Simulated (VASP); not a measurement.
Set up this calculation in VASP 6.6.1, as the native input.

```yaml
Task: single point
Functional: PBEsol
Potentials_or_basis: VASP PAW PBE potentials, release 64 (Al, Ni)
Cutoff: 520 eV
k_mesh: 12 × 12 × 8
Occupations: gaussian, width 0.1 eV
Spin: no spin polarisation
Dipole_correction: no
Further_INCAR_settings: ALGO = Fast; EDIFF = 1e-06; NBANDS = 22
```

The structure of Al3Ni2 lies in POSCAR:

```
Al3Ni2
1.0
    4.0031396444      0.0000000000      0.0000000000
   -2.0015698222      3.4668206269      0.0000000000
    0.1943785845      0.0000000000      4.8594646131
Al Ni
3 2
Direct
    0.0000000000      0.0000000000      0.0000000000
    0.3348567186      0.6671712946      0.6477996521
    0.6651432814      0.3328287054      0.3522003479
    0.3313030617      0.6667735978      0.1455458165
    0.6686969383      0.3332264022      0.8544541835
```

This cell differs from its parent crystal: shear of c along a, cell held: +4.0 %, then relaxed in part.

One way to write it, as run:

INCAR

```
  ALGO = Fast
  EDIFF = 1E-6
  ENCUT = 520
  GGA = PS
  ISIF = 2
  ISMEAR = 0
  LASPH = T
  LCHARG = T
  LELF = T
  LREAL = F
  LVHAR = T
  LWAVE = F
  NBANDS = 22
  NELM = 80
  PREC = Accurate
  SIGMA = 0.1
```

KPOINTS

```
k-points
0
Gamma
  12 12 8
```

Potentials or basis: VASP PAW PBE potentials, release 64 (Al, Ni).

The run is started by

```sh
$ cat potpaw_PBE.64/Al/POTCAR potpaw_PBE.64/Ni/POTCAR > POTCAR
$ mpirun -np 1 vasp_std > vasp.out
```

Results of the run:

The pressure is 0.3 GPa. The largest force is 0.013 eV/Å and the band gap on the k mesh is zero (an odd number of electrons rules out a gap without spin polarisation).

Caveat: the cell differs from its parent crystal (shear of c along a, cell held: +4.0 %, then relaxed in part); the PAW data sets were made with another functional, which shifts forces and pressure a little.

It took 17 min on 1 thread of Intel(R) Xeon(R) Platinum 8488C (Sapphire Rapids) (shared host), peak memory 0.77 GiB.
